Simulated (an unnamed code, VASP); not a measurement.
Two plane-wave programs on Cr

```
Cr
1.0
     0.00000    2.52977    2.52977
     2.52977    0.00000    2.52977
     2.52977    2.52977    0.00000
Cr
2
Direct
  0.12500 0.12500 0.12500
  0.87500 0.87500 0.87500
```

Alike in both runs: task relaxation of cell and atoms; functional PBE; k mesh 11 × 11 × 11; occupations fermi-dirac, width 0.05 eV; collinear spin.

|  | VASP | unnamed code |
| --- | --- | --- |
| version | VASP 6.6.1 | unnamed code |
| potentials or method | VASP PAW PBE potentials, release 64 (Cr_sv), cutoff 700 eV | plane waves (420 eV) with PAW, scalar-relativistic |
| valence electrons in the cell | 28 | 28 |

```csv
,VASP,unnamed code,unnamed code less VASP
net moment per atom (μB),0.00,0.00,0.000
size of the moment on the site where the two differ most (μB),2.54,2.60,+0.054
relaxed volume (Å³/atom),19.12,19.65,+0.533
relaxed length of the cell vector where the two differ most in proportion (Å),3.781,3.816,+0.0348
```

Site moments also hang on the region over which each program counts them.

Noted on VASP's run: the volume moved by over 15 %.
